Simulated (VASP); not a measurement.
Set up this calculation in VASP 6.6.1, as the native input.

```
Task                   : single point
Functional             : PBE
Potentials or basis    : VASP PAW PBE potentials, release 64 (In_d, P)
Cutoff                 : 400 eV
k mesh                 : 9 × 9 × 1
Occupations            : gaussian, width 0.02 eV
Spin                   : no spin polarisation
Dipole correction      : yes
Further INCAR settings : ALGO = Normal; EDIFF = 1e-06; NBANDS = 16; NELMDL = -8
```

The structure of InP lies in POSCAR:

```
InP
1.0
    3.9590000000      0.0000000000      0.0000000000
   -1.9795000000      3.4285945736      0.0000000000
    0.0000000000      0.0000000000     28.0000000000
In P
1 1
Direct
    0.3333333333      0.6666666667      0.5000000000
    0.6666666667      0.3333333333      0.5000000000
```

These files were run (other wordings do the same):

INCAR

```
ALGO = Normal
DIPOL = 0.5 0.5 0.500
EDIFF = 1E-6
ENCUT = 400
GGA = PE
GGA_COMPAT = False
IDIPOL = 3
ISIF = 2
ISMEAR = 0
LASPH = True
LCHARG = True
LDIPOL = True
LELF = True
LREAL = False
LVACPOTAV = True
LVHAR = True
LWAVE = False
NBANDS = 16
NELM = 120
NELMDL = -8
PREC = Accurate
SIGMA = 0.02
```

KPOINTS

```
k-points
0
Gamma
  9 9 1
```

Potentials or basis: VASP PAW PBE potentials, release 64 (In_d, P).

Command:

```console
$ cat potpaw_PBE.64/In_d/POTCAR potpaw_PBE.64/P/POTCAR > POTCAR
$ mpirun -np 1 vasp_std > vasp.out
```

Results of the run:

```
Band gap on the k mesh : 1.97 eV (least direct gap 2.12 eV)
```

Caveat: spin-orbit coupling is left out, which moves the levels of the heavy elements.

Wall time 110 s on 1 thread of Intel Xeon 8481C, with other jobs on the host, peak memory 0.39 GiB.
